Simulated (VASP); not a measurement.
A run of VASP 6.6.1 is set up as follows.

The input INCAR:

```
SYSTEM = CoO
ALGO = Normal
EDIFF = 1E-6
ENCUT = 600
GGA = PE
GGA_COMPAT = .False.
ISIF = 2
ISMEAR = -1
ISPIN = 2
LASPH = .True.
LCHARG = .False.
LMAXMIX = 4
LORBIT = 11
LREAL = .False.
LWAVE = .False.
MAGMOM = 3 0
NBANDS = 18
NELM = 200
PREC = Accurate
SIGMA = 0.1
```

File KPOINTS:

```
k-points
0
Gamma
  9 9 9
  0 0 0
```

Contents of POSCAR:

```
CoO
1.0
    0.0000000000      2.1654429000      2.1654429000
    2.1654429000      0.0000000000      2.1654429000
    2.1654429000      2.1654429000      0.0000000000
Co O
1 1
Direct
    0.0000000000      0.0000000000      0.0000000000
    0.5000000000      0.5000000000      0.5000000000
```

Potentials or basis: VASP PAW PBE potentials, release 64 (Co, O).

Launch:

```console
$ cat potpaw_PBE.64/Co/POTCAR potpaw_PBE.64/O/POTCAR > POTCAR
$ mpirun -np 1 vasp_std > vasp.out
```

Q: Estimate the site moments.

A: Co +2.57; O +0.29 μB.

Q: Predict the net moment.

A: 2.92 μB per cell.

Caveat: the cell stands under tension; a cell with one magnetic atom can't hold antiferromagnetic order, which such compounds often take.

Run time: the PBE single point behind this (2 atoms in its input) needed 39 s of wall time on one MPI rank of Intel Xeon 8481C. The host was shared, so the time is rough.
